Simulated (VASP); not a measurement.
Write the native input for VASP 6.6.1 that does the following.

```
Task                   : single point
Functional             : PBE
Potentials or basis    : VASP PAW PBE potentials, release 64 (Al, P)
Cutoff                 : 400 eV
k mesh                 : 6 × 6 × 1
Occupations            : gaussian, width 0.01 eV
Spin                   : no spin polarisation
Dipole correction      : yes
Further INCAR settings : ALGO = Normal; EDIFF = 1e-06; NBANDS = 11; NELMDL = -8
```

The structure of AlP lies in POSCAR:

```
AlP
1.0
    3.9177488631      0.0000000000      0.0000000000
   -1.9588744315      3.3928700411      0.0000000000
    0.0000000000      0.0000000000     24.6000000000
Al P
1 1
Direct
    0.3333333333      0.6666666667      0.3332895080
    0.6666666667      0.3333333333      0.3333771587
```

One way to write it, as run:

INCAR

```
PREC = Accurate ; ENCUT = 400
EDIFF = 1E-6 ; ISMEAR = 0
SIGMA = 0.01 ; LREAL = False
LASPH = True ; NELM = 120
ALGO = Normal ; ISIF = 2
LWAVE = False ; LCHARG = True
LDIPOL = True ; IDIPOL = 3
DIPOL = 0.5 0.5 0.333 ; GGA = PE
LELF = True ; LVHAR = True
LVACPOTAV = True ; NBANDS = 11
GGA_COMPAT = False ; NELMDL = -8
```

KPOINTS

```
Automatic mesh
0
Gamma
  6 6 1
```

Potentials or basis: VASP PAW PBE potentials, release 64 (Al, P).

Command:

```console
$ cat potpaw_PBE.64/Al/POTCAR potpaw_PBE.64/P/POTCAR > POTCAR
$ mpirun -np 1 vasp_std > vasp.out
```

It gave:

```yaml
Band_gap_on_the_k_mesh: 2.37 eV, indirect (least direct gap 2.67 eV)
```

Wall time 110 s on 1 thread of Intel(R) Xeon(R) Platinum 8259CL CPU @ 2.50GHz (Skylake/Cascade Lake) (shared host), peak memory 0.32 GiB.
